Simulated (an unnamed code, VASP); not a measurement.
**Two plane-wave programs on Si2Ge2H**

Contents of INCAR:

```
SYSTEM = Si2Ge2H
PREC = Accurate
ENCUT = 410
EDIFF = 1E-6
ISMEAR = 0
SIGMA = 0.1
LREAL = .False.
LASPH = .True.
NELM = 120
ALGO = Normal
ISIF = 2
LWAVE = .False.
LCHARG = .True.
LDIPOL = .True.
IDIPOL = 3
DIPOL = 0.5 0.5 0.273
GGA = PE
IVDW = 12
LELF = .True.
LVHAR = .True.
LVACPOTAV = .True.
NBANDS = 48
GGA_COMPAT = .False.
NELMDL = -8
```

Contents of KPOINTS:

```
Automatic mesh
0
Gamma
  6 6 1
  0 0 0
```

File POSCAR:

```
Si2Ge2H
1.0
    7.8413034533     -0.0000000001      0.0000000000
   -3.9206517266      6.7907679894      0.0000000000
    0.0000000000      0.0000000000     18.5880094219
Si Ge H
4 4 2
Direct
    0.1666666667      0.3333333333      0.2468262910
    0.1666666667      0.8333333333      0.2468262910
    0.6666666667      0.3333333333      0.2468262910
    0.6666666667      0.8333333333      0.2468262910
    0.3333333333      0.1666666667      0.2151924883
    0.3333333333      0.6666666667      0.2151924883
    0.8333333333      0.1666666667      0.2151924883
    0.8333333333      0.6666666667      0.2151924883
    0.0913603093      0.3333333333      0.4404995304
    0.2419730240      0.3333333333      0.4404995304
```

Input for the unnamed code:

```yaml
crystal:
  lattice:
    - [7.8413034533, -1.0e-10, 0.0]
    - [-3.9206517266, 6.7907679894, 0.0]
    - [0.0, 0.0, 18.5880094219]
  atoms:
    - { symbol: Si, position: [0.1666666667, 0.3333333333, 0.246826291] }
    - { symbol: Si, position: [0.1666666667, 0.8333333333, 0.246826291] }
    - { symbol: Si, position: [0.6666666667, 0.3333333333, 0.246826291] }
    - { symbol: Si, position: [0.6666666667, 0.8333333333, 0.246826291] }
    - { symbol: Ge, position: [0.3333333333, 0.1666666667, 0.2151924883] }
    - { symbol: Ge, position: [0.3333333333, 0.6666666667, 0.2151924883] }
    - { symbol: Ge, position: [0.8333333333, 0.1666666667, 0.2151924883] }
    - { symbol: Ge, position: [0.8333333333, 0.6666666667, 0.2151924883] }
    - { symbol: H, position: [0.0913603093, 0.3333333333, 0.4404995304] }
    - { symbol: H, position: [0.241973024, 0.3333333333, 0.4404995304] }
kpoints:
  mp_grid: { grid: [6, 6, 1] }
hamiltonian:
  xc: pbe
  pseudopotentials: { kind: paw, source: dft }
  dispersion: d3bj
scf:
  occupations: { method: gaussian, width: 0.1 }
  n_extra_bands: 2
output:
  forces: true
  eigenvalues: true
efield:
  axis: 3
  dipole_correction: true
  ramp_width: 0.04
```

Alike in both runs: task single point; functional PBE; dispersion D3(BJ); k mesh 6 × 6 × 1; occupations gaussian, width 0.1 eV; no spin polarisation.

```csv
,VASP,unnamed code
version,VASP 6.6.1,unnamed code
potentials or method,"VASP PAW PBE potentials, release 64 (Si, Ge_d, H)","scalar-relativistic, plane waves, PAW"
plane-wave cutoff (eV),410,420
valence electrons in the cell,74,74
```

|  | VASP | unnamed code | unnamed code less VASP |
| --- | --- | --- | --- |
| gap on the k mesh at the Fermi level (eV) | 0.01 | 0.01 | 0.000 |
| rms of the force components (eV/Å) | 1.204 | 1.203 | -0.0015 |

Atom by atom the forces differ by 0.003 eV/Å (rms over components).

Run times:

- unnamed code: 118 s of wall time on 1 thread of an Arm Neoverse V2, started by `dft run input.yaml --threads 1 --pin off --max-ram 3072MiB --backend cpu --events-out ev --progress --plain --runs-dir out`.

Each time is that of a single run on a shared host, so it is rough. A run may also have computed things that aren't shown. The unnamed code was a development build. These times show the scale of the cost.
